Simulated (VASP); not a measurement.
# Ge in VASP: single point with PBEsol

Aim: the single point of Ge with PBEsol.

All numbers are computed with VASP 6.6.1; they aren't measurements. Logs are shortened: lines on timing, memory, paths and dates and some standing lists are left out, and cuts for length are marked.

## 1. The cell of the first run

The cell holds a sheet with vacuum, 2 atoms: a = 3.974 Å, b = 3.974 Å, c = 16.663 Å, α = 90.00°, β = 90.00°, γ = 120.00°.

## 2. Single point, PBEsol

The input, INCAR:

```
PREC = Accurate
ENCUT = 410
EDIFF = 1E-6
ISMEAR = 0
SIGMA = 0.03
LREAL = F
LASPH = T
NELM = 120
ALGO = Normal
ISIF = 2
LWAVE = F
LCHARG = F
LDIPOL = T
IDIPOL = 3
DIPOL = 0.5 0.5 0.500
GGA = PS
NBANDS = 21
GGA_COMPAT = F
NELMDL = -8
```

The input, KPOINTS:

```
regular mesh
0
Gamma
  12 12 1
```

The input, POSCAR:

```
Ge
1.0
    3.9740208740      0.0000000000      0.0000000000
   -1.9870104370      3.4416030320      0.0000000000
    0.0000000000      0.0000000000     16.6628560046
Ge
2
Direct
    0.3333333333      0.6666666667      0.4801097722
    0.6666666667      0.3333333333      0.5198902278
```

Potentials or basis: VASP PAW PBE potentials, release 64 (Ge_d).

The run is started by

```
$ cat potpaw_PBE.64/Ge_d/POTCAR > POTCAR
$ mpirun -np 1 vasp_std > vasp.out
```

OUTCAR:

```text
PREC = Accurate
   ENCUT = 410
   EDIFF = 1E-6
   ISMEAR = 0
   LREAL = F
   LASPH = T
   NELM = 120
   ISIF = 2
   GGA = PS
   NELMDL = -8

 ion  position               nearest neighbor table
   1  0.333  0.667  0.480-   2 2.39   2 2.39   2 2.39
   2  0.667  0.333  0.520-   1 2.39   1 2.39   1 2.39

  LATTYP: Found a hexagonal cell.
 ALAT       =     3.9740208740
 C/A-ratio  =     4.1929462710

  Lattice vectors:

 A1 = (   3.9740208740,   0.0000000000,   0.0000000000)
 A2 = (  -1.9870104370,   3.4416030320,   0.0000000000)
 A3 = (   0.0000000000,   0.0000000000,  16.6628560046)

Analysis of symmetry for initial positions (statically):
=====================================================================
 Subroutine PRICEL returns:
 Original cell was already a primitive cell.

 Routine SETGRP: Setting up the symmetry group for a
 hexagonal supercell.

 Subroutine GETGRP returns: Found 12 space group operations
 (whereof 12 operations were pure point group operations)
 out of a pool of 24 trial point group operations.

The static configuration has the point symmetry D_3d.

Analysis of symmetry for dynamics (positions and initial velocities):
=====================================================================
 Subroutine PRICEL returns:
 Original cell was already a primitive cell.

 Routine SETGRP: Setting up the symmetry group for a
 hexagonal supercell.

 Subroutine GETGRP returns: Found 12 space group operations
 (whereof 12 operations were pure point group operations)
 out of a pool of 24 trial point group operations.

The dynamic configuration has the point symmetry D_3d.

 Subroutine INISYM returns: Found 12 space group operations
 (whereof 12 operations are pure point group operations),
 and found     1 'primitive' translations

----------------------------------------------------------------------------------------

                                     Primitive cell

  volume of cell :     227.8979

  direct lattice vectors                    reciprocal lattice vectors
     3.974020874  0.000000000  0.000000000     0.251634310  0.145281137  0.000000000
    -1.987010437  3.441603032  0.000000000     0.000000000  0.290562273  0.000000000
     0.000000000  0.000000000 16.662856005     0.000000000  0.000000000  0.060013722

  length of vectors
     3.974020874  3.974020874 16.662856005     0.290562273  0.290562273  0.060013722

  position of ions in fractional coordinates (direct lattice)
     0.333333333  0.666666667  0.480109772
     0.666666667  0.333333333  0.519890228

  ion indices of the primitive-cell ions
   primitive index   ion index
                 1           1
                 2           2

----------------------------------------------------------------------------------------

 KPOINTS: regular mesh

Automatic generation of k-mesh.
 Grid dimensions read from file:
 generate k-points for:   12   12    1

 Generating k-lattice:

  Cartesian coordinates                     Fractional coordinates (reciprocal lattice)
     0.020969526  0.012106761  0.000000000     0.083333333  0.000000000  0.000000000
     0.000000000  0.024213523  0.000000000     0.000000000  0.083333333  0.000000000
     0.000000000  0.000000000  0.060013722     0.000000000  0.000000000  1.000000000

  Length of vectors
     0.024213523  0.024213523  0.060013722

  Shift w.r.t. Gamma in fractional coordinates (k-lattice)
     0.000000000  0.000000000  0.000000000

 Subroutine IBZKPT returns following result:
 ===========================================

 Found     19 irreducible k-points:

 Following reciprocal coordinates:
            Coordinates               Weight
  0.000000  0.000000  0.000000      1.000000
  0.083333 -0.000000  0.000000      6.000000
  0.166667 -0.000000  0.000000      6.000000
  0.250000 -0.000000  0.000000      6.000000
  0.333333  0.000000  0.000000      6.000000
  0.416667 -0.000000  0.000000      6.000000
[... 11 lines left out ...]
  0.333333  0.250000  0.000000     12.000000
  0.333333  0.333333  0.000000      2.000000
   k-points           NKPTS =     19   k-points in BZ     NKDIM =     19   number of bands    NBANDS=     21
   number of dos      NEDOS =    301   number of ions     NIONS =      2
   total plane-waves  NPLWV =  87808
   dimension x,y,z NGX =    28 NGY =   28 NGZ =  112
   dimension x,y,z NGXF=    56 NGYF=   56 NGZF=  224
   ions per type =               2
   NGX,Y,Z   is equivalent  to a cutoff of  11.71, 11.71, 11.17 a.u.
   NGXF,Y,Z  is equivalent  to a cutoff of  23.43, 23.43, 22.35 a.u.
 SYSTEM =  unknown system
   PREC   = accura    normal or accurate (medium, high low for compatibility)
   ISTART =      0    job   : 0-new  1-cont  2-samecut
   ICHARG =      2    charge: 1-file 2-atom 10-const
   ISPIN  =      1    spin polarized calculation?
   LNONCOLLINEAR =      F non collinear calculations
   LSORBIT =      F    spin-orbit coupling
   LASPH  =      T    aspherical Exc in radial PAW
   ENCUT  =  410.0 eV  30.13 Ry    5.49 a.u.   6.56  6.56 27.51*2*pi/ulx,y,z
   NELM   =    120;   NELMIN=  2; NELMDL= -8     # of ELM steps
   EDIFF  = 0.1E-05   stopping-criterion for ELM
   LREAL  =      F    real-space projection
   EDIFFG = 0.1E-04   stopping-criterion for IOM
   NSW    =      0    number of steps for IOM
   IBRION =     -1    ionic relax: 0-MD 1-quasi-New 2-CG
   NFREE  =      0    steps in history (QN), initial steepest desc. (CG)
   ISIF   =      2    stress and relaxation
   ISYM   =      2    0-nonsym 1-usesym 2-fastsym
   POTIM  = 0.5000    time-step for ionic-motion
   TEBEG  =    0.0;   TEEND  =   0.0 temperature during run
   PSTRESS=    0.0 pullay stress
   NELECT =      28.0000    total number of electrons
   NUPDOWN=      -1.0000    fix difference up-down
   EMIN   =  10.00;   EMAX   =-10.00  energy-range for DOS
   EFERMI =   0.00;   METHOD = LEGACY
   ISMEAR =     0;   SIGMA  =   0.03  broadening in eV -4-tet -1-fermi 0-gaus
   EFERMI_NEDOS =   21; number of points for ismear=-14 and -15
   IALGO  =     38    algorithm
   IMIX   =      4    mixing-type and parameters
     AMIX     =   0.40;   BMIX     =  1.00
     AMIX_MAG =   1.60;   BMIX_MAG =  1.00
  volume/ion in A,a.u.               =     113.95       768.97
  Fermi-wavevector in a.u.,A,eV,Ry     =   0.813856  1.537964  9.011969  0.662361
  Thomas-Fermi vector in A             =   1.923657
   LORBIT       =      0    0 simple, 1 ext, 2 COOP (PROOUT), +10 PAW based schemes
   GGA     = PS    functional components
   LHFCALC =     F    Hartree Fock is set to
   AEXX    =    0.0000 exact exchange contribution
   IVDW    =     0    specifies the selected vdW correction
   LEPSILON=     F    determine dielectric tensor
   LRPA    =     F    only Hartree local field effects (RPA)
 non-spin polarized calculation
 Gauss-broadening in eV      SIGMA  =   0.03
  energy-cutoff  :      410.00
  volume of cell :      227.90
 maximum number of plane-waves:      4387
 NGX is ok and might be reduce to    28

 dipolmoment           0.000000      0.000000      0.000000 electrons x Angstroem

 number of electron      27.9999951 magnetization

 dipolmoment           0.000000      0.000000     -0.000000 electrons x Angstroem

 Free energy of the ion-electron system (eV)
  ---------------------------------------------------
  ext. energy  EPLUGINS =         0.00000000
  ---------------------------------------------------
  free energy    TOTEN  =        -8.73809511 eV

  energy without entropy =       -8.73762495  energy(sigma->0) =       -8.73786003

 E-fermi :  -2.7248     XC(G=0):  -2.7718

 val. band max:       -2.7247988409   @ k =   0.3333   0.3333   0.0000
 cond. band min:      -2.7247988153   @ k =   0.3333   0.3333   0.0000
 fundamental gap:      0.0000000256
 Fermi energy:        -2.7247988281

 k-point     1 :       0.0000    0.0000    0.0000
  band No.  band energies     occupation
      1     -27.2001      2.00000
      2     -27.2001      2.00000
      3     -27.1435      2.00000
      4     -27.1435      2.00000
      5     -27.1369      2.00000
      6     -27.0544      2.00000
[... 13 lines left out ...]
     20       1.8624      0.00000
     21       3.1307      0.00000

 k-point     2 :       0.0833   -0.0000    0.0000
  band No.  band energies     occupation
      1     -27.2046      2.00000
      2     -27.2038      2.00000
      3     -27.1503      2.00000
      4     -27.1385      2.00000
      5     -27.1269      2.00000
      6     -27.0501      2.00000
[... 13 lines left out ...]
     20       1.9354      0.00000
     21       3.1141      0.00000

 k-point     3 :       0.1667   -0.0000    0.0000
  band No.  band energies     occupation
      1     -27.2131      2.00000
      2     -27.2113      2.00000
      3     -27.1595      2.00000
      4     -27.1276      2.00000
      5     -27.1131      2.00000
      6     -27.0379      2.00000
[... 13 lines left out ...]
     20       2.3226      0.00000
     21       3.0386      0.00000

 k-point     4 :       0.2500   -0.0000    0.0000
  band No.  band energies     occupation
      1     -27.2197      2.00000
      2     -27.2183      2.00000
      3     -27.1702      2.00000
      4     -27.1166      2.00000
      5     -27.1033      2.00000
      6     -27.0210      2.00000
[... 13 lines left out ...]
     20       3.2924      0.00000
     21       3.4807      0.00000

 k-point     5 :       0.3333    0.0000    0.0000
  band No.  band energies     occupation
      1     -27.2232      2.00000
      2     -27.2216      2.00000
      3     -27.1817      2.00000
      4     -27.1086      2.00000
      5     -27.0996      2.00000
      6     -27.0077      2.00000
[... 13 lines left out ...]
     20       4.0683      0.00000
     21       4.6020      0.00000
[... 262 lines left out ...]
     20       5.0653      0.00000
     21       5.2513      0.00000

 k-point    17 :       0.2500    0.2500    0.0000
  band No.  band energies     occupation
      1     -27.2467      2.00000
      2     -27.2100      2.00000
      3     -27.1933      2.00000
      4     -27.1042      2.00000
      5     -27.0505      2.00000
      6     -27.0289      2.00000
[... 13 lines left out ...]
     20       4.1640      0.00000
     21       4.4136      0.00000

 k-point    18 :       0.3333    0.2500    0.0000
  band No.  band energies     occupation
      1     -27.2521      2.00000
      2     -27.2059      2.00000
      3     -27.1991      2.00000
      4     -27.0979      2.00000
      5     -27.0468      2.00000
      6     -27.0234      2.00000
[... 13 lines left out ...]
     20       4.5570      0.00000
     21       5.0225      0.00000

 k-point    19 :       0.3333    0.3333    0.0000
  band No.  band energies     occupation
      1     -27.2554      2.00000
      2     -27.2025      2.00000
      3     -27.2025      2.00000
      4     -27.0951      2.00000
      5     -27.0280      2.00000
      6     -27.0280      2.00000
[... 13 lines left out ...]
     20       4.2774      0.00000
     21       4.4399      0.00000

------------------------ aborting loop because EDIFF is reached ----------------------------------------

 vacuum level on the upper side and lower side of the slab       (xc-potential included)        -0.105        -0.105

  FORCE on cell =-STRESS in cart. coord.  units (eV):
  Direction    XX          YY          ZZ          XY          YZ          ZX
  --------------------------------------------------------------------------------------
  -------------------------------------------------------------------------------------
  Total        0.0823247      0.0823247     -0.1239053     -0.0000000      0.0000000     -0.0000000
  in kB        0.5787626      0.5787626     -0.8710842     -0.0000000      0.0000000     -0.0000000
  external PRESSURE =       0.0954803 kB  Pullay stress =       0.0000000 kB

 VOLUME and BASIS-vectors are now :
 -----------------------------------------------------------------------------
  energy-cutoff  :      410.00
  volume of cell :      227.90
      direct lattice vectors                 reciprocal lattice vectors
     3.974020874  0.000000000  0.000000000     0.251634310  0.145281137  0.000000000
    -1.987010437  3.441603032  0.000000000     0.000000000  0.290562273  0.000000000
     0.000000000  0.000000000 16.662856005     0.000000000  0.000000000  0.060013722

 POSITION                                       TOTAL-FORCE (eV/Angst)
 -----------------------------------------------------------------------------------
     -0.00000      2.29440      8.00000         0.000000      0.000000      0.008689
      1.98701      1.14720      8.66286        -0.000000     -0.000000     -0.008689
 -----------------------------------------------------------------------------------
    total drift:                                0.000000     -0.000000      0.000000

  FREE ENERGIE OF THE ION-ELECTRON SYSTEM (eV)
  ---------------------------------------------------
  free  energy   TOTEN  =        -8.7380951103 eV

  energy  without entropy=       -8.7376249524  energy(sigma->0) =       -8.73786003

 vacuum level on the upper side and lower side of the slab         1.736         1.736
```

Run time: 1.9 min. Hardware: 1 thread of Intel Xeon 8481C, shared host; peak memory 0.28 GiB.

Results:

| Property | Result |
| --- | --- |
| Free energy | -8.7381 eV |
| Largest force | 0.009 eV/Å |
| Band gap on the k mesh | zero (filled and empty bands touch) |

Forces in eV/Å, atoms in the order of the input:
```
Ge   0.000  0.000  0.009
Ge   0.000  0.000 -0.009
```

Levels at points of the mesh, in eV from the Fermi level:
```csv
k point,band 12,band 13,band 14,band 15,band 16,band 17
"(0.00, 0.00, 0.00)",-3.54,-0.46,-0.46,0.73,2.38,3.96
"(0.50, 0.00, 0.00)",-7.53,-2.08,-1.18,0.69,1.63,5.57
```

Caveat: the PAW data sets were made with another functional, which shifts forces and pressure a little.
